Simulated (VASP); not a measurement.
# Si in VASP: single point with PBE+D3(BJ)

Aim: the single point of Si with PBE+D3(BJ).

Everything below comes from runs of VASP 6.6.1. Logs are shortened: lines on timing, memory, paths and dates and some standing lists are left out, and cuts for length are marked.

### Step 1. The cell of the first run

The cell holds a slab with vacuum, 16 atoms: a = 7.667 Å, b = 5.422 Å, c = 25.107 Å, α = 90.00°, β = 90.00°, γ = 90.00°.

### Step 2. Single point, PBE+D3(BJ)

The input, INCAR:

```
SYSTEM = Si
ALGO = Normal
DIPOL = 0.5 0.5 0.433
EDIFF = 1E-6
ENCUT = 520
GGA = PE
IDIPOL = 3
ISIF = 2
ISMEAR = 0
IVDW = 12
LASPH = .TRUE.
LCHARG = .FALSE.
LDIPOL = .TRUE.
LREAL = Auto
LWAVE = .FALSE.
NBANDS = 46
NELM = 100
PREC = Accurate
SIGMA = 0.05
```

The input, KPOINTS:

```
k-points
0
G
  2 3 1
  0 0 0
```

The input, POSCAR:

```
Si
1.0
    7.6671877233      0.0000000000      0.0000000000
    0.0000000000      5.4215204318      0.0000000000
    0.0000000000      0.0000000000     25.1072907925
Si
16
Direct
    0.2500000000      0.0000000000      0.3186325464
    0.7500000000      0.0000000000      0.3186325464
    0.5000000000      0.2500000000      0.3186325464
    0.0000000000      0.2500000000      0.3186325464
    0.5000000000      0.5000000000      0.3949767823
    0.0000000000      0.5000000000      0.3949767823
    0.7500000000      0.7500000000      0.3949767823
    0.2500000000      0.7500000000      0.3949767823
    0.7483804932      0.0010824430      0.4717833171
    0.2486124426     -0.0122831442      0.4755408975
    0.0000085678      0.2443545936      0.4719601071
    0.4962753407      0.2412390012      0.4687599463
   -0.0005556989      0.5711595587      0.5317783496
    0.5048185786      0.5277144430      0.5378787582
    0.2545741794      0.7689890237      0.5572979900
    0.7444299570      0.7895418115      0.5536602411
```

Potentials or basis: VASP PAW PBE potentials, release 64 (Si).

Started as:

```sh
$ cat potpaw_PBE.64/Si/POTCAR > POTCAR
$ mpirun -np 1 vasp_std > vasp.out
```

OUTCAR:

```text
SYSTEM = Si
   EDIFF = 1E-6
   ENCUT = 520
   GGA = PE
   ISIF = 2
   ISMEAR = 0
   IVDW = 12
   LASPH = .TRUE.
   LREAL = Auto
   NELM = 100
   PREC = Accurate
 IVDW          = 12

 ion  position               nearest neighbor table
   1  0.250  0.000  0.319-   3 2.35   4 2.35   8 2.35
   2  0.750  0.000  0.319-   3 2.35   4 2.35   7 2.35
   3  0.500  0.250  0.319-   1 2.35   2 2.35   5 2.35
   4  0.000  0.250  0.319-   1 2.35   2 2.35   6 2.35
   5  0.500  0.500  0.395-  12 2.32   8 2.35   7 2.35   3 2.35
   6  0.000  0.500  0.395-   7 2.35   8 2.35   4 2.35  11 2.38
   7  0.750  0.750  0.395-   5 2.35   6 2.35   2 2.35   9 2.36
   8  0.250  0.750  0.395-   5 2.35   6 2.35   1 2.35  10 2.40
   9  0.748  0.001  0.472-  12 2.33  11 2.34  16 2.35   7 2.36
  10  0.249  0.988  0.476-  12 2.35  11 2.36  15 2.37   8 2.40
  11  0.000  0.244  0.472-  13 2.32   9 2.34  10 2.36   6 2.38
  12  0.496  0.241  0.469-   5 2.32  14 2.33   9 2.33  10 2.35
  13  0.999  0.571  0.532-  15 2.32  11 2.32  16 2.35
  14  0.505  0.528  0.538-  12 2.33  16 2.36  15 2.37
  15  0.255  0.769  0.557-  13 2.32  10 2.37  14 2.37
  16  0.744  0.790  0.554-  13 2.35   9 2.35  14 2.36

  LATTYP: Found a simple orthorhombic cell.
 ALAT       =     5.4215204318
 B/A-ratio  =     1.4142135624
 C/A-ratio  =     4.6310423632

  Lattice vectors:

 A1 = (   0.0000000000,  -5.4215204318,   0.0000000000)
 A2 = (   7.6671877233,   0.0000000000,   0.0000000000)
 A3 = (   0.0000000000,   0.0000000000,  25.1072907925)

Analysis of symmetry for initial positions (statically):
=====================================================================
 Subroutine PRICEL returns:
 Original cell was already a primitive cell.

 Routine SETGRP: Setting up the symmetry group for a
 simple orthorhombic supercell.

 Subroutine GETGRP returns: Found  1 space group operations
 (whereof  1 operations were pure point group operations)
 out of a pool of  8 trial point group operations.

The static configuration has the point symmetry C_1 .

Analysis of symmetry for dynamics (positions and initial velocities):
=====================================================================
 Subroutine PRICEL returns:
 Original cell was already a primitive cell.

 Routine SETGRP: Setting up the symmetry group for a
 simple orthorhombic supercell.

 Subroutine GETGRP returns: Found  1 space group operations
 (whereof  1 operations were pure point group operations)
 out of a pool of  8 trial point group operations.

The dynamic configuration has the point symmetry C_1 .

 Subroutine INISYM returns: Found  1 space group operations
 (whereof  1 operations are pure point group operations),
 and found     1 'primitive' translations

----------------------------------------------------------------------------------------

                                     Primitive cell

  volume of cell :    1043.6552

  direct lattice vectors                    reciprocal lattice vectors
     7.667187723  0.000000000  0.000000000     0.130425918  0.000000000  0.000000000
     0.000000000  5.421520432  0.000000000     0.000000000  0.184450103  0.000000000
     0.000000000  0.000000000 25.107290792     0.000000000  0.000000000  0.039829068

  length of vectors
     7.667187723  5.421520432 25.107290792     0.130425918  0.184450103  0.039829068

  position of ions in fractional coordinates (direct lattice)
     0.250000000  0.000000000  0.318632546
     0.750000000  0.000000000  0.318632546
     0.500000000  0.250000000  0.318632546
     0.000000000  0.250000000  0.318632546
     0.500000000  0.500000000  0.394976782
     0.000000000  0.500000000  0.394976782
[... 8 lines left out ...]
     0.254574179  0.768989024  0.557297990
     0.744429957  0.789541812  0.553660241

  ion indices of the primitive-cell ions
   primitive index   ion index
                 1           1
                 2           2
                 3           3
                 4           4
                 5           5
                 6           6
[... 8 lines left out ...]
                15          15
                16          16

----------------------------------------------------------------------------------------

 KPOINTS: k-points

Automatic generation of k-mesh.
 Grid dimensions read from file:
 generate k-points for:    2    3    1

 Generating k-lattice:

  Cartesian coordinates                     Fractional coordinates (reciprocal lattice)
     0.065212959  0.000000000  0.000000000     0.500000000  0.000000000  0.000000000
     0.000000000  0.061483368  0.000000000     0.000000000  0.333333333  0.000000000
     0.000000000  0.000000000  0.039829068     0.000000000  0.000000000  1.000000000

  Length of vectors
     0.065212959  0.061483368  0.039829068

  Shift w.r.t. Gamma in fractional coordinates (k-lattice)
     0.000000000  0.000000000  0.000000000

 Subroutine IBZKPT returns following result:
 ===========================================

 Found      4 irreducible k-points:

 Following reciprocal coordinates:
            Coordinates               Weight
  0.000000  0.000000  0.000000      1.000000
  0.500000  0.000000  0.000000      1.000000
  0.000000  0.333333  0.000000      2.000000
  0.500000  0.333333  0.000000      2.000000
   k-points           NKPTS =      4   k-points in BZ     NKDIM =      4   number of bands    NBANDS=     46
   number of dos      NEDOS =    301   number of ions     NIONS =     16
   total plane-waves  NPLWV = 460800
   dimension x,y,z NGX =    60 NGY =   40 NGZ =  192
   dimension x,y,z NGXF=   120 NGYF=   80 NGZF=  384
   ions per type =              16
   NGX,Y,Z   is equivalent  to a cutoff of  13.01, 12.27, 12.71 a.u.
   NGXF,Y,Z  is equivalent  to a cutoff of  26.02, 24.53, 25.43 a.u.
 SYSTEM =  Si
   PREC   = accura    normal or accurate (medium, high low for compatibility)
   ISTART =      0    job   : 0-new  1-cont  2-samecut
   ICHARG =      2    charge: 1-file 2-atom 10-const
   ISPIN  =      1    spin polarized calculation?
   LNONCOLLINEAR =      F non collinear calculations
   LSORBIT =      F    spin-orbit coupling
   LASPH  =      T    aspherical Exc in radial PAW
   ENCUT  =  520.0 eV  38.22 Ry    6.18 a.u.  14.26 10.08 46.68*2*pi/ulx,y,z
   NELM   =    100;   NELMIN=  2; NELMDL= -5     # of ELM steps
   EDIFF  = 0.1E-05   stopping-criterion for ELM
   LREAL  =      T    real-space projection
   EDIFFG = 0.1E-04   stopping-criterion for IOM
   NSW    =      0    number of steps for IOM
   IBRION =     -1    ionic relax: 0-MD 1-quasi-New 2-CG
   NFREE  =      0    steps in history (QN), initial steepest desc. (CG)
   ISIF   =      2    stress and relaxation
   ISYM   =      2    0-nonsym 1-usesym 2-fastsym
   POTIM  = 0.5000    time-step for ionic-motion
   TEBEG  =    0.0;   TEEND  =   0.0 temperature during run
   PSTRESS=    0.0 pullay stress
   NELECT =      64.0000    total number of electrons
   NUPDOWN=      -1.0000    fix difference up-down
   EMIN   =  10.00;   EMAX   =-10.00  energy-range for DOS
   EFERMI =   0.00;   METHOD = LEGACY
   ISMEAR =     0;   SIGMA  =   0.05  broadening in eV -4-tet -1-fermi 0-gaus
   EFERMI_NEDOS =   21; number of points for ismear=-14 and -15
   IALGO  =     38    algorithm
   IMIX   =      4    mixing-type and parameters
     AMIX     =   0.40;   BMIX     =  1.00
     AMIX_MAG =   1.60;   BMIX_MAG =  1.00
  volume/ion in A,a.u.               =      65.23       440.18
  Fermi-wavevector in a.u.,A,eV,Ry     =   0.645579  1.219967  5.670524  0.416772
  Thomas-Fermi vector in A             =   1.713280
   LORBIT       =      0    0 simple, 1 ext, 2 COOP (PROOUT), +10 PAW based schemes
   GGA     = PE    functional components
   LHFCALC =     F    Hartree Fock is set to
   AEXX    =    0.0000 exact exchange contribution
   IVDW    =    12    specifies the selected vdW correction
   LEPSILON=     F    determine dielectric tensor
   LRPA    =     F    only Hartree local field effects (RPA)
 non-spin polarized calculation
 Gauss-broadening in eV      SIGMA  =   0.05
  energy-cutoff  :      520.00
  volume of cell :     1043.66
 maximum number of plane-waves:     28138
 NGX is ok and might be reduce to    60

 dipolmoment           0.000000      0.000000     -0.000013 electrons x Angstroem

 number of electron      64.0000001 magnetization

 dipolmoment           0.000000      0.000000      0.002462 electrons x Angstroem

 Free energy of the ion-electron system (eV)
  ---------------------------------------------------
  ext. energy  EPLUGINS =         0.00000000
  ---------------------------------------------------
  free energy    TOTEN  =       -77.72790528 eV

  energy without entropy =      -77.71522714  energy(sigma->0) =      -77.72156621

 E-fermi :  -1.5841     XC(G=0):  -3.5794

 val. band max:       -1.6231200220   @ k =   0.0000   0.3333   0.0000
 cond. band min:      -1.5742529284   @ k =   0.0000   0.0000   0.0000
 fundamental gap:      0.0488670936
 Fermi energy:        -1.5841285959

 k-point     1 :       0.0000    0.0000    0.0000
  band No.  band energies     occupation
      1     -13.1958      2.00000
      2     -11.9595      2.00000
      3     -11.1969      2.00000
      4     -11.0513      2.00000
      5     -10.4111      2.00000
      6      -9.8468      2.00000
[... 36 lines left out ...]
     43       0.9985      0.00000
     44       1.4416      0.00000

 k-point     2 :       0.5000    0.0000    0.0000
  band No.  band energies     occupation
      1     -12.6744      2.00000
      2     -12.6273      2.00000
      3     -11.4169      2.00000
      4     -11.3882      2.00000
      5      -9.8644      2.00000
      6      -9.8241      2.00000
[... 36 lines left out ...]
     43       1.5608      0.00000
     44       1.6501      0.00000

 k-point     3 :       0.0000    0.3333    0.0000
  band No.  band energies     occupation
      1     -12.7256      2.00000
      2     -11.6266      2.00000
      3     -11.3295      2.00000
      4     -10.9696      2.00000
      5     -10.8594      2.00000
      6     -10.7609      2.00000
[... 36 lines left out ...]
     43       1.4008      0.00000
     44       1.4766      0.00000

 k-point     4 :       0.5000    0.3333    0.0000
  band No.  band energies     occupation
      1     -12.2257      2.00000
      2     -12.1803      2.00000
      3     -11.1011      2.00000
      4     -11.0842      2.00000
      5     -10.9007      2.00000
      6     -10.8718      2.00000
[... 36 lines left out ...]
     43       1.9815      0.00000
     44       2.0356      0.00000
 [bands above 44 left out]

------------------------ aborting loop because EDIFF is reached ----------------------------------------

 vacuum level on the upper side and lower side of the slab       (xc-potential included)        -0.181        -0.200

 Edisp (eV)   -4.23622

 E8    (eV) :    -1.8226

  FORCE on cell =-STRESS in cart. coord.  units (eV):
  Direction    XX          YY          ZZ          XY          YZ          ZX
  --------------------------------------------------------------------------------------
  -------------------------------------------------------------------------------------
  Total      -1.41711    -5.47933    -2.49467     0.29650     0.09878     0.18565
  in kB      -2.17549    -8.41165    -3.82972     0.45517     0.15164     0.28500
  external pressure =       -4.81 kB  Pullay stress =        0.00 kB

 VOLUME and BASIS-vectors are now :
 -----------------------------------------------------------------------------
  energy-cutoff  :      520.00
  volume of cell :     1043.66
      direct lattice vectors                 reciprocal lattice vectors
     7.667187723  0.000000000  0.000000000     0.130425918  0.000000000  0.000000000
     0.000000000  5.421520432  0.000000000     0.000000000  0.184450103  0.000000000
     0.000000000  0.000000000 25.107290792     0.000000000  0.000000000  0.039829068

 POSITION                                       TOTAL-FORCE (eV/Angst)
 -----------------------------------------------------------------------------------
      1.91680      0.00000      8.00000        -0.028673      0.377739      0.512486
      5.75039      0.00000      8.00000         0.034687      0.400927      0.507126
      3.83359      1.35538      8.00000        -0.017563     -0.375128     -0.047811
      0.00000      1.35538      8.00000         0.004513     -0.388548     -0.125829
      3.83359      2.71076      9.91680        -0.068446      0.287082     -0.275540
      0.00000      2.71076      9.91680         0.064408      0.030183     -0.030982
[... 8 lines left out ...]
      1.95187      4.16909     13.99224         0.140863     -0.071695     -0.033719
      5.70768      4.28052     13.90091         0.144627     -0.259961      0.087552
 -----------------------------------------------------------------------------------
    total drift:                               -0.002030      0.005132      0.002327

  FREE ENERGIE OF THE ION-ELECTRON SYSTEM (eV)
  ---------------------------------------------------
  free  energy   TOTEN  =       -81.9641269362 eV

  energy  without entropy=      -81.9514487898  energy(sigma->0) =      -81.95778786

 vacuum level on the upper side and lower side of the slab         3.116         3.104
```

It took 4.2 min on 1 thread of Intel Xeon 6975P-C (Granite Rapids), shared host; peak memory 0.83 GiB.

What came out:

* Free energy: -81.9641 eV
* Largest force: 0.647 eV/Å
* Band gap on the k mesh: 0.05 eV
* Dispersion energy per atom: -0.265 eV

Forces on the atoms (eV/Å):
```
Si  -0.029  0.378  0.512
Si   0.035  0.401  0.507
Si  -0.018 -0.375 -0.048
Si   0.005 -0.389 -0.126
Si  -0.068  0.287 -0.276
Si   0.064  0.030 -0.031
Si   0.037 -0.216 -0.350
Si  -0.040 -0.088 -0.174
Si  -0.002 -0.036  0.130
Si  -0.065 -0.004 -0.029
Si   0.071 -0.090 -0.064
Si   0.000 -0.107  0.420
Si  -0.092  0.135 -0.150
Si  -0.184  0.405 -0.377
Si   0.141 -0.072 -0.034
Si   0.145 -0.260  0.088
```
